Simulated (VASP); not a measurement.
## P: single point with PBEsol

The system is P.

```
P
1.0
    -1.66422    2.47459    1.92040
     1.66422   -2.47459    1.92040
     1.66422    2.47459   -1.92040
P
2
Direct
  0.80331 0.05331 0.75000
  0.19669 0.94669 0.25000
```

This cell differs from its parent crystal: ratio of the length along z to the lengths across it x 1.05, volume and fractional coordinates fixed.

```json
{
  "Program": "VASP 6.6.1",
  "Task": "single point",
  "Functional": "PBEsol",
  "Potentials or basis": "VASP PAW PBE potentials, release 64 (P)",
  "Cutoff": "520 eV",
  "k mesh": "20 × 20 × 20",
  "Occupations": "gaussian, width 0.15 eV",
  "Spin": "no spin polarisation"
}
```

```
Pressure               : -0.3 GPa
Largest force          : 0.137 eV/Å
Band gap on the k mesh : zero (bands 5 and 6 overlap by 0.89 eV)
```

Forces on the atoms (eV/Å):
```
P    0.000  0.000 -0.137
P    0.000  0.000  0.137
```

Stress tensor (GPa, compression positive):
```
 0.83  0.00  0.00
 0.00  2.58  0.00
 0.00  0.00 -4.27
```

Levels at points of the mesh, in eV from the Fermi level:
| k point | band 1 | band 2 | band 3 | band 4 | band 5 | band 6 | band 7 | band 8 | band 9 | band 10 |
| --- | --- | --- | --- | --- | --- | --- | --- | --- | --- | --- |
| (0.00, 0.00, 0.00) | -16.42 | -3.26 | -3.20 | -2.54 | -2.33 | 1.33 | 2.67 | 3.81 | 5.49 | 6.73 |
| (0.50, 0.00, 0.00) | -13.97 | -11.21 | -2.92 | -1.64 | -1.56 | 0.65 | 1.02 | 1.96 | 8.17 | 9.03 |
| (0.00, 0.50, 0.00) | -12.48 | -10.09 | -6.30 | -5.28 | -5.25 | 0.33 | 6.11 | 7.63 | 8.09 | 9.52 |
| (0.50, 0.50, 0.00) | -12.18 | -12.18 | -3.64 | -3.64 | -0.22 | -0.22 | 0.21 | 0.21 | 10.23 | 10.23 |
| (0.50, 0.50, 0.50) | -12.79 | -8.49 | -8.30 | -5.58 | -4.74 | 0.25 | 6.47 | 8.58 | 9.02 | 9.43 |

Wall time 2.9 min on 1 thread of AMD EPYC 9R45 96-Core Processor (Zen 5), with other jobs on the host, peak memory 0.39 GiB.

Caveat: the stress differs along the axes, from -4 to 3 GPa; the PAW data sets were made with another functional, which shifts forces and pressure a little.
